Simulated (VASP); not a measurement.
# Sn (Im-3m) in VASP: relaxation of cell and atoms with PBE

Aim: the relaxation of cell and atoms of Sn with PBE.

Everything below comes from runs of VASP 6.6.1. Logs are shortened: lines on timing, memory, paths and dates and some standing lists are left out, and cuts for length are marked.

## (1) The cell of the first run

It takes space group Im-3m (No. 229, cubic). The conventional cell has a = 3.826 Å, b = 3.826 Å, c = 3.826 Å, α = 90.00°, β = 90.00°, γ = 90.00°. Within 4.4 Å of Sn (site symmetry m-3m) lie 14 Sn at 3.31 to 3.83 Å.

This isn't the form of Sn at room conditions, which is tetragonal (white tin).

## (2) Relaxation of cell and atoms, PBE

Contents of INCAR:

```
SYSTEM = Sn
PREC     = Accurate       ! precision mode
ENCUT    = 600            ! plane-wave cutoff, eV
EDIFF    = 1E-7           ! SCF threshold, eV
ISMEAR   = -1             ! smearing method
SIGMA    = 0.1            ! smearing width, eV
LREAL    = .FALSE.        ! projectors in reciprocal space
LASPH    = .TRUE.         ! aspherical terms in the spheres
NELM     = 100            ! most SCF steps
ALGO     = Normal         ! electronic algorithm
ISIF     = 3              ! what is computed and relaxed
LWAVE    = .FALSE.        ! write WAVECAR
LCHARG   = .FALSE.        ! write CHGCAR
GGA      = PE             ! functional
IBRION   = 2              ! ionic algorithm
NSW      = 60             ! ionic steps
EDIFFG   = -0.005         ! ionic threshold
```

Contents of KPOINTS:

```
Automatic mesh
0
G
  19 19 19
  0 0 0
```

Contents of POSCAR:

```
Sn
1.0
   -1.9129311828      1.9129311828      1.9129311828
    1.9129311828     -1.9129311828      1.9129311828
    1.9129311828      1.9129311828     -1.9129311828
Sn
1
Direct
    0.0000000000      0.0000000000      0.0000000000
```

Potentials or basis: VASP PAW PBE potentials, release 64 (Sn_d).

The run is started by

```bash
$ cat potpaw_PBE.64/Sn_d/POTCAR > POTCAR
$ mpirun -np 1 vasp_std > vasp.out
```

OUTCAR:

```text
SYSTEM = Sn
   PREC = Accurate
   ENCUT = 600
   EDIFF = 1E-7
   ISMEAR = -1
   LREAL = .FALSE.
   LASPH = .TRUE.
   NELM = 100
   ISIF = 3
   GGA = PE
   IBRION = 2
   NSW = 60
   EDIFFG = -0.005

 ion  position               nearest neighbor table
   1  0.000  0.000  0.000-

  LATTYP: Found a body centered cubic cell.
 ALAT       =     3.8258623656

  Lattice vectors:

 A1 = (  -1.9129311828,   1.9129311828,   1.9129311828)
 A2 = (   1.9129311828,  -1.9129311828,   1.9129311828)
 A3 = (   1.9129311828,   1.9129311828,  -1.9129311828)

Analysis of symmetry for initial positions (statically):
=====================================================================
 Subroutine PRICEL returns:
 Original cell was already a primitive cell.

 Routine SETGRP: Setting up the symmetry group for a
 body centered cubic supercell.

 Subroutine GETGRP returns: Found 48 space group operations
 (whereof 48 operations were pure point group operations)
 out of a pool of 48 trial point group operations.

The static configuration has the point symmetry O_h .

Analysis of symmetry for dynamics (positions and initial velocities):
=====================================================================
 Subroutine PRICEL returns:
 Original cell was already a primitive cell.

 Routine SETGRP: Setting up the symmetry group for a
 body centered cubic supercell.

 Subroutine GETGRP returns: Found 48 space group operations
 (whereof 48 operations were pure point group operations)
 out of a pool of 48 trial point group operations.

The dynamic configuration has the point symmetry O_h .

 Subroutine INISYM returns: Found 48 space group operations
 (whereof 48 operations are pure point group operations),
 and found     1 'primitive' translations

----------------------------------------------------------------------------------------

                                     Primitive cell

  volume of cell :      28.0000

  direct lattice vectors                    reciprocal lattice vectors
    -1.912931183  1.912931183  1.912931183     0.000000000  0.261378979  0.261378979
     1.912931183 -1.912931183  1.912931183     0.261378979  0.000000000  0.261378979
     1.912931183  1.912931183 -1.912931183     0.261378979  0.261378979  0.000000000

  length of vectors
     3.313294000  3.313294000  3.313294000     0.369645697  0.369645697  0.369645697

  position of ions in fractional coordinates (direct lattice)
     0.000000000  0.000000000  0.000000000

  ion indices of the primitive-cell ions
   primitive index   ion index
                 1           1

----------------------------------------------------------------------------------------

 KPOINTS: Automatic mesh

Automatic generation of k-mesh.
 Grid dimensions read from file:
 generate k-points for:   19   19   19

 Generating k-lattice:

  Cartesian coordinates                     Fractional coordinates (reciprocal lattice)
     0.000000000  0.013756788  0.013756788     0.052631579  0.000000000  0.000000000
     0.013756788  0.000000000  0.013756788     0.000000000  0.052631579  0.000000000
     0.013756788  0.013756788  0.000000000     0.000000000  0.000000000  0.052631579

  Length of vectors
     0.019455037  0.019455037  0.019455037

  Shift w.r.t. Gamma in fractional coordinates (k-lattice)
     0.000000000  0.000000000  0.000000000

 Subroutine IBZKPT returns following result:
 ===========================================

 Found    220 irreducible k-points:

 Following reciprocal coordinates:
            Coordinates               Weight
  0.000000  0.000000  0.000000      1.000000
  0.052632  0.000000  0.000000     12.000000
  0.105263  0.000000  0.000000     12.000000
  0.157895  0.000000  0.000000     12.000000
  0.210526  0.000000  0.000000     12.000000
  0.263158  0.000000  0.000000     12.000000
[... 16 lines left out ...]
  0.263158  0.105263 -0.000000     48.000000
  0.315789  0.105263 -0.000000     48.000000
 [... further k-points ...]
   k-points           NKPTS =    220   k-points in BZ     NKDIM =    220   number of bands    NBANDS=     11
   number of dos      NEDOS =    301   number of ions     NIONS =      1
   total plane-waves  NPLWV =  21952
   dimension x,y,z NGX =    28 NGY =   28 NGZ =   28
   dimension x,y,z NGXF=    56 NGYF=   56 NGZF=   56
   ions per type =               1
   NGX,Y,Z   is equivalent  to a cutoff of  14.05, 14.05, 14.05 a.u.
   NGXF,Y,Z  is equivalent  to a cutoff of  28.10, 28.10, 28.10 a.u.
 SYSTEM =  Sn
   PREC   = accura    normal or accurate (medium, high low for compatibility)
   ISTART =      0    job   : 0-new  1-cont  2-samecut
   ICHARG =      2    charge: 1-file 2-atom 10-const
   ISPIN  =      1    spin polarized calculation?
   LNONCOLLINEAR =      F non collinear calculations
   LSORBIT =      F    spin-orbit coupling
   LASPH  =      T    aspherical Exc in radial PAW
   ENCUT  =  600.0 eV  44.10 Ry    6.64 a.u.   6.62  6.62  6.62*2*pi/ulx,y,z
   NELM   =    100;   NELMIN=  2; NELMDL= -5     # of ELM steps
   EDIFF  = 0.1E-06   stopping-criterion for ELM
   LREAL  =      F    real-space projection
   EDIFFG = -.5E-02   stopping-criterion for IOM
   NSW    =     60    number of steps for IOM
   IBRION =      2    ionic relax: 0-MD 1-quasi-New 2-CG
   NFREE  =      1    steps in history (QN), initial steepest desc. (CG)
   ISIF   =      3    stress and relaxation
   ISYM   =      2    0-nonsym 1-usesym 2-fastsym
   POTIM  = 0.5000    time-step for ionic-motion
   TEBEG  =    0.0;   TEEND  =   0.0 temperature during run
   PSTRESS=    0.0 pullay stress
   NELECT =      14.0000    total number of electrons
   NUPDOWN=      -1.0000    fix difference up-down
   EMIN   =  10.00;   EMAX   =-10.00  energy-range for DOS
   EFERMI =   0.00;   METHOD = LEGACY
   ISMEAR =    -1;   SIGMA  =   0.10  broadening in eV -4-tet -1-fermi 0-gaus
   EFERMI_NEDOS =   21; number of points for ismear=-14 and -15
   IALGO  =     38    algorithm
   IMIX   =      4    mixing-type and parameters
     AMIX     =   0.40;   BMIX     =  1.00
     AMIX_MAG =   1.60;   BMIX_MAG =  1.00
  volume/ion in A,a.u.               =      28.00       188.95
  Fermi-wavevector in a.u.,A,eV,Ry     =   1.299366  2.455446 22.971424  1.688352
  Thomas-Fermi vector in A             =   2.430634
   LORBIT       =      0    0 simple, 1 ext, 2 COOP (PROOUT), +10 PAW based schemes
   GGA     = PE    functional components
   LHFCALC =     F    Hartree Fock is set to
   AEXX    =    0.0000 exact exchange contribution
   IVDW    =     0    specifies the selected vdW correction
   LEPSILON=     F    determine dielectric tensor
   LRPA    =     F    only Hartree local field effects (RPA)
 conjugate gradient relaxation of ions
 non-spin polarized calculation
  energy-cutoff  :      600.00
  volume of cell :       28.00
 maximum number of plane-waves:       959
   NGX = 13   NGY = 13   NGZ = 13

--------------------------------------- Ionic step        1  -------------------------------------------

 number of electron      13.9999999 magnetization

 Free energy of the ion-electron system (eV)
  ---------------------------------------------------
  ext. energy  EPLUGINS =         0.00000000
  ---------------------------------------------------
  free energy    TOTEN  =        -3.78439484 eV

  energy without entropy =       -3.76562291  energy(sigma->0) =       -3.77500888

------------------------ aborting loop because EDIFF is reached ----------------------------------------

  FORCE on cell =-STRESS in cart. coord.  units (eV):
  Direction    XX          YY          ZZ          XY          YZ          ZX
  --------------------------------------------------------------------------------------
  -------------------------------------------------------------------------------------
  Total       -0.0968168     -0.0968168     -0.0968168      0.0000000     -0.0000000      0.0000000
  in kB       -5.5399152     -5.5399152     -5.5399152      0.0000000     -0.0000000      0.0000000
  external PRESSURE =      -5.5399152 kB  Pullay stress =       0.0000000 kB

 VOLUME and BASIS-vectors are now :
 -----------------------------------------------------------------------------
  energy-cutoff  :      600.00
  volume of cell :       28.00
      direct lattice vectors                 reciprocal lattice vectors
    -1.912931183  1.912931183  1.912931183     0.000000000  0.261378979  0.261378979
     1.912931183 -1.912931183  1.912931183     0.261378979  0.000000000  0.261378979
     1.912931183  1.912931183 -1.912931183     0.261378979  0.261378979  0.000000000
[... 36 lines left out ...]
 POSITION                                       TOTAL-FORCE (eV/Angst)
 -----------------------------------------------------------------------------------
     -1.90400      1.90400      1.90400        -0.000000     -0.000000      0.000000
 -----------------------------------------------------------------------------------
    total drift:                               -0.000000     -0.000000      0.000000

  FREE ENERGIE OF THE ION-ELECTRON SYSTEM (eV)
  ---------------------------------------------------
  free  energy   TOTEN  =        -3.7849675726 eV

  energy  without entropy=       -3.7663654306  energy(sigma->0) =       -3.77566650

--------------------------------------- Ionic step        3  -------------------------------------------

 number of electron      13.9999996 magnetization

 Free energy of the ion-electron system (eV)
  ---------------------------------------------------
  ext. energy  EPLUGINS =         0.00000000
  ---------------------------------------------------
  free energy    TOTEN  =        -3.78498351 eV

  energy without entropy =       -3.76635751  energy(sigma->0) =       -3.77567051

 E-fermi :   7.8687     XC(G=0): -10.2853

 val. band max:        7.8596832108   @ k =  -0.3158   0.3684   0.2632
 cond. band min:       7.8722559117   @ k =  -0.3158   0.4737   0.1053
 fundamental gap:      0.0125727008
 Fermi energy:         7.8687229966

 k-point     1 :       0.0000    0.0000    0.0000
  band No.  band energies     occupation
      1     -13.6771      2.00000
      2     -13.6771      2.00000
      3     -13.6771      2.00000
      4     -13.5460      2.00000
      5     -13.5460      2.00000
      6      -3.0811      2.00000
      7      15.6840      0.00000
      8      15.6840      0.00000
      9      15.6840      0.00000
     10      19.9569      0.00000
     11      19.9569      0.00000

 k-point     2 :       0.0526    0.0000    0.0000
  band No.  band energies     occupation
      1     -13.6782      2.00000
      2     -13.6753      2.00000
      3     -13.6715      2.00000
      4     -13.5473      2.00000
      5     -13.5462      2.00000
      6      -3.0217      2.00000
      7      15.1429      0.00000
      8      15.4385      0.00000
      9      15.6075      0.00000
     10      19.1170      0.00000
     11      19.3367      0.00000
[... 295 lines left out ...]
 k-point    24 :       0.3158    0.1053   -0.0000
  band No.  band energies     occupation
      1     -13.7039      2.00000
      2     -13.6494      2.00000
      3     -13.5626      2.00000
      4     -13.5534      2.00000
      5     -13.5048      2.00000
      6      -0.0241      2.00000
      7       6.0915      2.00000
      8      10.5858      0.00000
      9      12.8363      0.00000
     10      16.6073      0.00000
     11      18.2659      0.00000

 [... further k-points ...]
[... 5 lines left out ...]
  --------------------------------------------------------------------------------------
  -------------------------------------------------------------------------------------
  Total        0.0001333      0.0001333      0.0001333     -0.0000000      0.0000000     -0.0000000
  in kB        0.0077175      0.0077175      0.0077175     -0.0000000      0.0000000     -0.0000000
  external PRESSURE =       0.0077175 kB  Pullay stress =       0.0000000 kB

 VOLUME and BASIS-vectors are now :
 -----------------------------------------------------------------------------
  energy-cutoff  :      600.00
  volume of cell :       27.66
      direct lattice vectors                 reciprocal lattice vectors
    -1.905265087  1.905265087  1.905265087     0.000000000  0.262430674  0.262430674
     1.905265087 -1.905265087  1.905265087     0.262430674  0.000000000  0.262430674
     1.905265087  1.905265087 -1.905265087     0.262430674  0.262430674  0.000000000

 POSITION                                       TOTAL-FORCE (eV/Angst)
 -----------------------------------------------------------------------------------
      0.00000      0.00000     -0.00000        -0.000000      0.000000      0.000000
 -----------------------------------------------------------------------------------
    total drift:                                0.000000      0.000000      0.000000

  FREE ENERGIE OF THE ION-ELECTRON SYSTEM (eV)
  ---------------------------------------------------
  free  energy   TOTEN  =        -3.7849835075 eV

  energy  without entropy=       -3.7663575095  energy(sigma->0) =       -3.77567051

 reached required accuracy - stopping structural energy minimisation
```

Wall time 2.4 min (1 thread of Oxide Virtual Turin-like, shared host); peak memory 0.19 GiB.

Results:

```yaml
Free_energy: -3.7850 eV
Relaxed_volume: 27.66 Å³/atom
Relaxed_cell: a = 3.300 Å, b = 3.300 Å, c = 3.300 Å, α = 109.47°, β = 109.47°, γ = 109.47°
Space_group_after_relaxing_to_0.1_Å: Im-3m (No. 229)
Energy_gained_by_relaxing: 0.6 meV/atom
Ionic_steps: 3
Pressure_after_relaxing: 0.0 GPa
Band_gap_on_the_k_mesh: zero (bands 7 and 8 overlap by 10.15 eV)
```

The path:
| step | energy change (eV) | largest force (eV/Å) | pressure (GPa) | volume (Å³) |
| --- | --- | --- | --- | --- |
| 1 | 0.0000 | 0.0000 | -0.55 | 28.00 |
| 2 | -0.0006 | 0.0000 | 0.10 | 27.61 |
| 3 | -0.0006 | 0.0000 | 0.00 | 27.66 |

Final structure:
```
Sn
1.0
    -1.90527    1.90527    1.90527
     1.90527   -1.90527    1.90527
     1.90527    1.90527   -1.90527
Sn
1
Direct
  0.00000 0.00000 0.00000
```

Levels at points of the mesh, in eV from the Fermi level:
```tsv
k point	band 3	band 4	band 5	band 6	band 7	band 8	band 9	band 10	band 11
(0.00, 0.00, 0.00)	-21.55	-21.41	-21.41	-10.95	7.82	7.82	7.82	12.09	12.09
```

Caveat: spin-orbit coupling is left out, which moves the levels of the heavy elements.
